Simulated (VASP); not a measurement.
# TiN (Fm-3m) in VASP: notebook

TiN is run at these levels: PBE+D3(BJ); tasks: single point, relaxation of cell and atoms.

All numbers are computed with VASP 6.6.1; they aren't measurements. Logs are shortened: lines on timing, memory, paths and dates and some standing lists are left out, and cuts for length are marked.

## Step 1: The cell of the first run

The structure is cubic, space group Fm-3m (No. 225). Conventional cell: a = 4.238 Å, b = 4.238 Å, c = 4.238 Å, α = 90.00°, β = 90.00°, γ = 90.00°. Within 2.8 Å of Ti (site symmetry m-3m) lie 6 N at 2.12 Å. Within 2.8 Å of N (site symmetry m-3m) lie 6 Ti at 2.12 Å.

## Step 2: Single point, PBE+D3(BJ)

File INCAR:

```
SYSTEM = TiN
  ALGO = Normal
  EDIFF = 1E-6
  ENCUT = 600
  GGA = PE
  GGA_COMPAT = .False.
  ISIF = 2
  ISMEAR = 0
  IVDW = 12
  LASPH = .True.
  LCHARG = .False.
  LREAL = .False.
  LWAVE = .False.
  NBANDS = 16
  NELM = 120
  PREC = Accurate
  SIGMA = 0.1
```

File KPOINTS:

```
k-points
0
Gamma
  8 8 8
  0 0 0
```

File POSCAR:

```
TiN
1.0
    0.0000000000      2.1190000000      2.1190000000
    2.1190000000      0.0000000000      2.1190000000
    2.1190000000      2.1190000000      0.0000000000
Ti N
1 1
Direct
    0.0000000000      0.0000000000      0.0000000000
    0.5000000000      0.5000000000      0.5000000000
```

Potentials or basis: VASP PAW PBE potentials, release 64 (Ti_sv, N).

On the command line:

```
> cat potpaw_PBE.64/Ti_sv/POTCAR potpaw_PBE.64/N/POTCAR > POTCAR
> mpirun -np 1 vasp_std > vasp.out
```

OUTCAR:

```text
SYSTEM = TiN
   EDIFF = 1E-6
   ENCUT = 600
   GGA = PE
   ISIF = 2
   ISMEAR = 0
   IVDW = 12
   LASPH = .True.
   LREAL = .False.
   NELM = 120
   PREC = Accurate
 IVDW          = 12

 ion  position               nearest neighbor table
   1  0.000  0.000  0.000-   2 2.12   2 2.12   2 2.12   2 2.12   2 2.12   2 2.12
   2  0.500  0.500  0.500-   1 2.12   1 2.12   1 2.12   1 2.12   1 2.12   1 2.12

  LATTYP: Found a face centered cubic cell.
 ALAT       =     4.2380000000

  Lattice vectors:

 A1 = (   0.0000000000,   2.1190000000,   2.1190000000)
 A2 = (   2.1190000000,   0.0000000000,   2.1190000000)
 A3 = (   2.1190000000,   2.1190000000,   0.0000000000)

Analysis of symmetry for initial positions (statically):
=====================================================================
 Subroutine PRICEL returns:
 Original cell was already a primitive cell.

 Routine SETGRP: Setting up the symmetry group for a
 face centered cubic supercell.

 Subroutine GETGRP returns: Found 48 space group operations
 (whereof 48 operations were pure point group operations)
 out of a pool of 48 trial point group operations.

The static configuration has the point symmetry O_h .

Analysis of symmetry for dynamics (positions and initial velocities):
=====================================================================
 Subroutine PRICEL returns:
 Original cell was already a primitive cell.

 Routine SETGRP: Setting up the symmetry group for a
 face centered cubic supercell.

 Subroutine GETGRP returns: Found 48 space group operations
 (whereof 48 operations were pure point group operations)
 out of a pool of 48 trial point group operations.

The dynamic configuration has the point symmetry O_h .

 Subroutine INISYM returns: Found 48 space group operations
 (whereof 48 operations are pure point group operations),
 and found     1 'primitive' translations

----------------------------------------------------------------------------------------

                                     Primitive cell

  volume of cell :      19.0293

  direct lattice vectors                    reciprocal lattice vectors
     0.000000000  2.119000000  2.119000000    -0.235960359  0.235960359  0.235960359
     2.119000000  0.000000000  2.119000000     0.235960359 -0.235960359  0.235960359
     2.119000000  2.119000000  0.000000000     0.235960359  0.235960359 -0.235960359

  length of vectors
     2.996718539  2.996718539  2.996718539     0.408695330  0.408695330  0.408695330

  position of ions in fractional coordinates (direct lattice)
     0.000000000  0.000000000  0.000000000
     0.500000000  0.500000000  0.500000000

  ion indices of the primitive-cell ions
   primitive index   ion index
                 1           1
                 2           2

----------------------------------------------------------------------------------------

 KPOINTS: k-points

Automatic generation of k-mesh.
 Grid dimensions read from file:
 generate k-points for:    8    8    8

 Generating k-lattice:

  Cartesian coordinates                     Fractional coordinates (reciprocal lattice)
    -0.029495045  0.029495045  0.029495045     0.125000000  0.000000000  0.000000000
     0.029495045 -0.029495045  0.029495045     0.000000000  0.125000000  0.000000000
     0.029495045  0.029495045 -0.029495045     0.000000000  0.000000000  0.125000000

  Length of vectors
     0.051086916  0.051086916  0.051086916

  Shift w.r.t. Gamma in fractional coordinates (k-lattice)
     0.000000000  0.000000000  0.000000000

 Subroutine IBZKPT returns following result:
 ===========================================

 Found     29 irreducible k-points:

 Following reciprocal coordinates:
            Coordinates               Weight
  0.000000  0.000000  0.000000      1.000000
  0.125000  0.000000  0.000000      8.000000
  0.250000  0.000000  0.000000      8.000000
  0.375000  0.000000  0.000000      8.000000
  0.500000  0.000000  0.000000      4.000000
  0.125000  0.125000  0.000000      6.000000
[... 16 lines left out ...]
  0.500000  0.250000  0.125000     48.000000
 -0.375000  0.250000  0.125000     24.000000
 [... further k-points ...]
   k-points           NKPTS =     29   k-points in BZ     NKDIM =     29   number of bands    NBANDS=     16
   number of dos      NEDOS =    301   number of ions     NIONS =      2
   total plane-waves  NPLWV =  13824
   dimension x,y,z NGX =    24 NGY =   24 NGZ =   24
   dimension x,y,z NGXF=    48 NGYF=   48 NGZF=   48
   ions per type =               1   1
   NGX,Y,Z   is equivalent  to a cutoff of  13.31, 13.31, 13.31 a.u.
   NGXF,Y,Z  is equivalent  to a cutoff of  26.63, 26.63, 26.63 a.u.
 SYSTEM =  TiN
   PREC   = accura    normal or accurate (medium, high low for compatibility)
   ISTART =      0    job   : 0-new  1-cont  2-samecut
   ICHARG =      2    charge: 1-file 2-atom 10-const
   ISPIN  =      1    spin polarized calculation?
   LNONCOLLINEAR =      F non collinear calculations
   LSORBIT =      F    spin-orbit coupling
   LASPH  =      T    aspherical Exc in radial PAW
   ENCUT  =  600.0 eV  44.10 Ry    6.64 a.u.   5.99  5.99  5.99*2*pi/ulx,y,z
   NELM   =    120;   NELMIN=  2; NELMDL= -5     # of ELM steps
   EDIFF  = 0.1E-05   stopping-criterion for ELM
   LREAL  =      F    real-space projection
   EDIFFG = 0.1E-04   stopping-criterion for IOM
   NSW    =      0    number of steps for IOM
   IBRION =     -1    ionic relax: 0-MD 1-quasi-New 2-CG
   NFREE  =      0    steps in history (QN), initial steepest desc. (CG)
   ISIF   =      2    stress and relaxation
   ISYM   =      2    0-nonsym 1-usesym 2-fastsym
   POTIM  = 0.5000    time-step for ionic-motion
   TEBEG  =    0.0;   TEEND  =   0.0 temperature during run
   PSTRESS=    0.0 pullay stress
   NELECT =      17.0000    total number of electrons
   NUPDOWN=      -1.0000    fix difference up-down
   EMIN   =  10.00;   EMAX   =-10.00  energy-range for DOS
   EFERMI =   0.00;   METHOD = LEGACY
   ISMEAR =     0;   SIGMA  =   0.10  broadening in eV -4-tet -1-fermi 0-gaus
   EFERMI_NEDOS =   21; number of points for ismear=-14 and -15
   IALGO  =     38    algorithm
   IMIX   =      4    mixing-type and parameters
     AMIX     =   0.40;   BMIX     =  1.00
     AMIX_MAG =   1.60;   BMIX_MAG =  1.00
  volume/ion in A,a.u.               =       9.51        64.21
  Fermi-wavevector in a.u.,A,eV,Ry     =   1.576704  2.979539 33.824024  2.485996
  Thomas-Fermi vector in A             =   2.677497
   LORBIT       =      0    0 simple, 1 ext, 2 COOP (PROOUT), +10 PAW based schemes
   GGA     = PE    functional components
   LHFCALC =     F    Hartree Fock is set to
   AEXX    =    0.0000 exact exchange contribution
   IVDW    =    12    specifies the selected vdW correction
   LEPSILON=     F    determine dielectric tensor
   LRPA    =     F    only Hartree local field effects (RPA)
 non-spin polarized calculation
 Gauss-broadening in eV      SIGMA  =   0.10
  energy-cutoff  :      600.00
  volume of cell :       19.03
 maximum number of plane-waves:       652
   NGX = 11   NGY = 11   NGZ = 11

 number of electron      17.0000002 magnetization

 Free energy of the ion-electron system (eV)
  ---------------------------------------------------
  ext. energy  EPLUGINS =         0.00000000
  ---------------------------------------------------
  free energy    TOTEN  =       -19.62801932 eV

  energy without entropy =      -19.61944684  energy(sigma->0) =      -19.62373308

 E-fermi :  11.5036     XC(G=0): -13.0342

 val. band max:       11.5034547405   @ k =   0.3750   0.1250   0.0000
 cond. band min:      11.5248506429   @ k =  -0.3750   0.3750   0.1250
 fundamental gap:      0.0213959024
 Fermi energy:        11.5036317734

 k-point     1 :       0.0000    0.0000    0.0000
  band No.  band energies     occupation
      1     -46.3706      2.00000
      2     -22.3494      2.00000
      3     -22.3494      2.00000
      4     -22.3494      2.00000
      5      -5.6387      2.00000
      6       9.4307      2.00000
[... 8 lines left out ...]
     15      24.6672      0.00000
     16      31.2662      0.00000

 k-point     2 :       0.1250    0.0000    0.0000
  band No.  band energies     occupation
      1     -46.3564      2.00000
      2     -22.4489      2.00000
      3     -22.3577      2.00000
      4     -22.3577      2.00000
      5      -5.3399      2.00000
      6       8.0596      2.00000
[... 8 lines left out ...]
     15      24.7964      0.00000
     16      30.7971      0.00000

 k-point     3 :       0.2500    0.0000    0.0000
  band No.  band energies     occupation
      1     -46.3219      2.00000
      2     -22.6826      2.00000
      3     -22.3776      2.00000
      4     -22.3776      2.00000
      5      -4.5583      2.00000
      6       5.9271      2.00000
[... 8 lines left out ...]
     15      24.4107      0.00000
     16      29.0559      0.00000

 k-point     4 :       0.3750    0.0000    0.0000
  band No.  band energies     occupation
      1     -46.2871      2.00000
      2     -22.9079      2.00000
      3     -22.3974      2.00000
      4     -22.3974      2.00000
      5      -3.6334      2.00000
      6       4.1367      2.00000
[... 8 lines left out ...]
     15      24.6883      0.00000
     16      26.9750      0.00000
[... 324 lines left out ...]
 k-point    22 :       0.3750    0.2500    0.1250
  band No.  band energies     occupation
      1     -46.2963      2.00000
      2     -22.7249      2.00000
      3     -22.4927      2.00000
      4     -22.4106      2.00000
      5      -4.2181      2.00000
      6       5.1412      2.00000
[... 8 lines left out ...]
     15      24.4673      0.00000
     16      26.6577      0.00000

 k-point    23 :       0.5000    0.2500    0.1250
  band No.  band energies     occupation
      1     -46.2684      2.00000
      2     -22.8422      2.00000
      3     -22.5511      2.00000
      4     -22.4411      2.00000
      5      -3.7004      2.00000
      6       4.5745      2.00000
[... 8 lines left out ...]
     15      24.0826      0.00000
     16      25.5250      0.00000

 k-point    24 :      -0.3750    0.2500    0.1250
  band No.  band energies     occupation
      1     -46.2568      2.00000
      2     -22.8929      2.00000
      3     -22.5662      2.00000
      4     -22.4600      2.00000
      5      -3.4746      2.00000
      6       4.3434      2.00000
[... 8 lines left out ...]
     15      24.3077      0.00000
     16      25.2458      0.00000

 [... further k-points ...]

------------------------ aborting loop because EDIFF is reached ----------------------------------------

 Edisp (eV)   -0.93868

 E8    (eV) :    -0.3962

  FORCE on cell =-STRESS in cart. coord.  units (eV):
  Direction    XX          YY          ZZ          XY          YZ          ZX
  --------------------------------------------------------------------------------------
  -------------------------------------------------------------------------------------
  Total      -0.70599    -0.70599    -0.70599     0.00000     0.00000    -0.00000
  in kB     -59.44124   -59.44124   -59.44124     0.00000     0.00000    -0.00000
  external pressure =      -59.44 kB  Pullay stress =        0.00 kB

 VOLUME and BASIS-vectors are now :
 -----------------------------------------------------------------------------
  energy-cutoff  :      600.00
  volume of cell :       19.03
      direct lattice vectors                 reciprocal lattice vectors
     0.000000000  2.119000000  2.119000000    -0.235960359  0.235960359  0.235960359
     2.119000000  0.000000000  2.119000000     0.235960359 -0.235960359  0.235960359
     2.119000000  2.119000000  0.000000000     0.235960359  0.235960359 -0.235960359

 POSITION                                       TOTAL-FORCE (eV/Angst)
 -----------------------------------------------------------------------------------
      0.00000      0.00000      0.00000         0.000000      0.000000      0.000000
      2.11900      2.11900      2.11900         0.000000      0.000000      0.000000
 -----------------------------------------------------------------------------------
    total drift:                                0.000000     -0.000000     -0.000000

  FREE ENERGIE OF THE ION-ELECTRON SYSTEM (eV)
  ---------------------------------------------------
  free  energy   TOTEN  =       -20.5667000487 eV

  energy  without entropy=      -20.5581275693  energy(sigma->0) =      -20.56241381
```

Run time: 10 s. Hardware: 1 thread of Intel Xeon 8481C, shared host; peak memory 0.15 GiB.

What came out:

```
Free energy                : -20.5667 eV
Pressure                   : -5.9 GPa
Band gap on the k mesh     : zero (an odd number of electrons rules out a gap without spin polarisation)
Dispersion energy per atom : -0.469 eV
```

Caveat: the cell stands under tension; an odd number of electrons without spin polarisation forces a metal; a magnetic or distorted state may lie lower.

## Step 3: Single point, PBE+D3(BJ)

This run uses another cell than the first one, of 9.30 Å³/atom.

File INCAR:

```
SYSTEM = TiN
ALGO = Normal ; EDIFF = 1E-6
ENCUT = 600 ; GGA = PE
GGA_COMPAT = .False. ; ISIF = 2
ISMEAR = 0 ; IVDW = 12
LASPH = .True. ; LCHARG = .False.
LREAL = .False. ; LWAVE = .False.
NBANDS = 16 ; NELM = 120
PREC = Accurate ; SIGMA = 0.1
```

File KPOINTS:

```
k-points
0
Gamma
  18 18 18
  0 0 0
```

File POSCAR:

```
TiN
1.0
    0.0000000000      2.1028112983      2.1028112983
    2.1028112983      0.0000000000      2.1028112983
    2.1028112983      2.1028112983      0.0000000000
Ti N
1 1
Direct
    0.0000000000      0.0000000000      0.0000000000
    0.5000000000      0.5000000000      0.5000000000
```

Potentials or basis: VASP PAW PBE potentials, release 64 (Ti_sv, N).

On the command line:

```
> cat potpaw_PBE.64/Ti_sv/POTCAR potpaw_PBE.64/N/POTCAR > POTCAR
> mpirun -np 1 vasp_std > vasp.out
```

OUTCAR:

```text
SYSTEM = TiN
   EDIFF = 1E-6
   ENCUT = 600
   GGA = PE
   ISIF = 2
   ISMEAR = 0
   IVDW = 12
   LASPH = .True.
   LREAL = .False.
   NELM = 120
   PREC = Accurate
 IVDW          = 12

 ion  position               nearest neighbor table
   1  0.000  0.000  0.000-   2 2.10   2 2.10   2 2.10   2 2.10   2 2.10   2 2.10
   2  0.500  0.500  0.500-   1 2.10   1 2.10   1 2.10   1 2.10   1 2.10   1 2.10

  LATTYP: Found a face centered cubic cell.
 ALAT       =     4.2056225966

  Lattice vectors:

 A1 = (   0.0000000000,   2.1028112983,   2.1028112983)
 A2 = (   2.1028112983,   0.0000000000,   2.1028112983)
 A3 = (   2.1028112983,   2.1028112983,   0.0000000000)

Analysis of symmetry for initial positions (statically):
=====================================================================
 Subroutine PRICEL returns:
 Original cell was already a primitive cell.

 Routine SETGRP: Setting up the symmetry group for a
 face centered cubic supercell.

 Subroutine GETGRP returns: Found 48 space group operations
 (whereof 48 operations were pure point group operations)
 out of a pool of 48 trial point group operations.

The static configuration has the point symmetry O_h .

Analysis of symmetry for dynamics (positions and initial velocities):
[... 164 lines left out ...]
 Fermi energy:        11.8031789526

 k-point     1 :       0.0000    0.0000    0.0000
  band No.  band energies     occupation
      1     -46.0325      2.00000
      2     -21.9930      2.00000
      3     -21.9930      2.00000
      4     -21.9930      2.00000
      5      -5.4616      2.00000
      6       9.7212      2.00000
[... 433 lines left out ...]
      3     -22.0453      2.00000
      4     -22.0125      2.00000
      5      -4.3776      2.00000
      6       6.2291      2.00000
[... 8 lines left out ...]
     15      24.9530      0.00000
     16      29.1692      0.00000

 [... further k-points ...]

------------------------ aborting loop because EDIFF is reached ----------------------------------------

 Edisp (eV)   -0.96145

 E8    (eV) :    -0.4060

  FORCE on cell =-STRESS in cart. coord.  units (eV):
  Direction    XX          YY          ZZ          XY          YZ          ZX
  --------------------------------------------------------------------------------------
  -------------------------------------------------------------------------------------
  Total       0.04033     0.04033     0.04033     0.00000     0.00000     0.00000
  in kB       3.47483     3.47483     3.47483     0.00000     0.00000     0.00000
  external pressure =        3.47 kB  Pullay stress =        0.00 kB

 VOLUME and BASIS-vectors are now :
 -----------------------------------------------------------------------------
  energy-cutoff  :      600.00
  volume of cell :       18.60
      direct lattice vectors                 reciprocal lattice vectors
     0.000000000  2.102811298  2.102811298    -0.237776923  0.237776923  0.237776923
     2.102811298  0.000000000  2.102811298     0.237776923 -0.237776923  0.237776923
     2.102811298  2.102811298  0.000000000     0.237776923  0.237776923 -0.237776923

 POSITION                                       TOTAL-FORCE (eV/Angst)
 -----------------------------------------------------------------------------------
      0.00000      0.00000      0.00000         0.000000      0.000000      0.000000
      2.10281      2.10281      2.10281         0.000000      0.000000     -0.000000
 -----------------------------------------------------------------------------------
    total drift:                                0.000000     -0.000000     -0.000000

  FREE ENERGIE OF THE ION-ELECTRON SYSTEM (eV)
  ---------------------------------------------------
  free  energy   TOTEN  =       -20.5845691641 eV

  energy  without entropy=      -20.5804835437  energy(sigma->0) =      -20.58252635
```

Run time: 58 s. Hardware: 1 thread of Intel Xeon 8481C, shared host; peak memory 0.21 GiB.

Results:

```yaml
Free_energy: -20.5846 eV
Pressure: 0.3 GPa
Band_gap_on_the_k_mesh: zero (an odd number of electrons rules out a gap without spin polarisation)
Dispersion_energy_per_atom: -0.481 eV
```

Caveat: an odd number of electrons without spin polarisation forces a metal; a magnetic or distorted state may lie lower.

(Part 1 of 2 ends here.)

The gap in the log of VASP goes by the Fermi energy; the results here count the filled bands.